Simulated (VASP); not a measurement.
Set up this calculation in VASP 6.6.1, as the native input.

- Task: single point
- Functional: PBE
- Potentials or basis: VASP PAW PBE potentials, release 64 (Sn_d, O)
- Cutoff: 600 eV
- k mesh: 6 × 6 × 8
- Occupations: gaussian, width 0.02 eV
- Spin: no spin polarisation
- Dipole correction: no
- Further INCAR settings: ALGO = Normal; EDIFF = 1e-06; NBANDS = 35

The structure of SnO2 lies in POSCAR:

```
SnO2
1.0
    4.8275915616      0.0000000000      0.0000000000
    0.0000000000      4.8275915616      0.0000000000
    0.0000000000      0.0000000000      3.2379146943
Sn O
2 4
Direct
    0.0000000000      0.0000000000      0.0000000000
    0.5000000000      0.5000000000      0.5000000000
    0.3065979793      0.3065979793      0.0000000000
    0.1934020207      0.8065979793      0.5000000000
    0.6934020207      0.6934020207      0.0000000000
    0.8065979793      0.1934020207      0.5000000000
```

These files were run (other wordings do the same):

INCAR

```
SYSTEM = SnO2
ALGO = Normal
EDIFF = 1E-6
ENCUT = 600
GGA = PE
GGA_COMPAT = .False.
ISIF = 2
ISMEAR = 0
LASPH = .True.
LCHARG = .True.
LELF = .True.
LREAL = .False.
LVHAR = .True.
LWAVE = .False.
NBANDS = 35
NELM = 120
PREC = Accurate
SIGMA = 0.02
```

KPOINTS

```
k-points
0
Gamma
  6 6 8
  0 0 0
```

Potentials or basis: VASP PAW PBE potentials, release 64 (Sn_d, O).

Run with:

```console
$ cat potpaw_PBE.64/Sn_d/POTCAR potpaw_PBE.64/O/POTCAR > POTCAR
$ mpirun -np 1 vasp_std > vasp.out
```

It gave:

```json
{
 "Pressure": "0.4 GPa",
 "Largest force": "0.019 eV/Å",
 "Band gap on the k mesh": "0.67 eV"
}
```

Caveat: semilocal functionals underestimate gaps, and a narrow one can read as zero; spin-orbit coupling is left out, which moves the levels of the heavy elements.

It took 3.4 min on 1 thread of Intel Xeon 8481C (shared host), peak memory 0.28 GiB.
